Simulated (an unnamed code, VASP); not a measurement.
## One calculation of Sc, two programs

The input INCAR:

```
SYSTEM = Sc
ALGO     = Normal         ! electronic algorithm
EDIFF    = 1E-6           ! SCF threshold, eV
ENCUT    = 520            ! plane-wave cutoff, eV
GGA      = RE             ! functional
ISIF     = 2              ! what is computed and relaxed
ISMEAR   = -1             ! smearing method
LASPH    = .TRUE.         ! aspherical terms in the spheres
LCHARG   = .FALSE.        ! write CHGCAR
LREAL    = .FALSE.        ! projectors in reciprocal space
LWAVE    = .FALSE.        ! write WAVECAR
NBANDS   = 24             ! bands
NELM     = 60             ! most SCF steps
PREC     = Accurate       ! precision mode
SIGMA    = 0.1            ! smearing width, eV
```

File KPOINTS:

```
k-points
0
G
  8 8 11
  0 0 0
```

The input POSCAR:

```
Sc
1.0
    5.3303930347      0.0000000000      0.0000000000
   -2.6651965173      4.6162557802      0.0000000000
    0.0000000000      0.0000000000      3.3298063341
Sc
3
Direct
    0.0000000000      0.0000000000      0.0000000000
    0.3333333333      0.6666666667      0.5000000000
    0.6666666667      0.3333333333      0.5000000000
```

Input for the unnamed code:

```yaml
crystal:
  lattice:
    - [5.3303930347, 0.0, 0.0]
    - [-2.6651965173, 4.6162557802, 0.0]
    - [0.0, 0.0, 3.3298063341]
  atoms:
    - { symbol: Sc, position: [0.0, 0.0, 0.0] }
    - { symbol: Sc, position: [0.3333333333, 0.6666666667, 0.5] }
    - { symbol: Sc, position: [0.6666666667, 0.3333333333, 0.5] }
hamiltonian:
  xc: revpbe
  pseudopotentials:
    kind: paw
    paw:
      Sc: "pseudopotentials/Sc.paw"
basis:
  ecutwfc: 420
  fft_grid_basis: typed
kpoints:
  mp_grid: { grid: [8, 8, 11], shift: [0, 0, 0] }
magnetization:
  spin_polarized: false
scf:
  occupations: { method: fermi_dirac, width: 0.1 }
  lower_state_search: "off"
output:
  stress: true
```

Alike in both runs: task single point; functional revPBE; k mesh 8 × 8 × 11; occupations fermi-dirac, width 0.1 eV; no spin polarisation.

```csv
,VASP,unnamed code
version,VASP 6.6.1,unnamed code
potentials or method,"VASP PAW PBE potentials, release 64 (Sc_sv)","plane waves (420 eV) with PAW, scalar-relativistic"
plane-wave cutoff (eV),520,420
valence electrons in the cell,33,33
```

|  | VASP | unnamed code | unnamed code less VASP |
| --- | --- | --- | --- |
| pressure (GPa) | -3.4 | -3.4 | -0.02 |
| traceless stress, the component that is largest in VASP (GPa) | -0.12 | -0.12 | -0.001 |

VASP's potentials were made for PBE, not for revPBE.
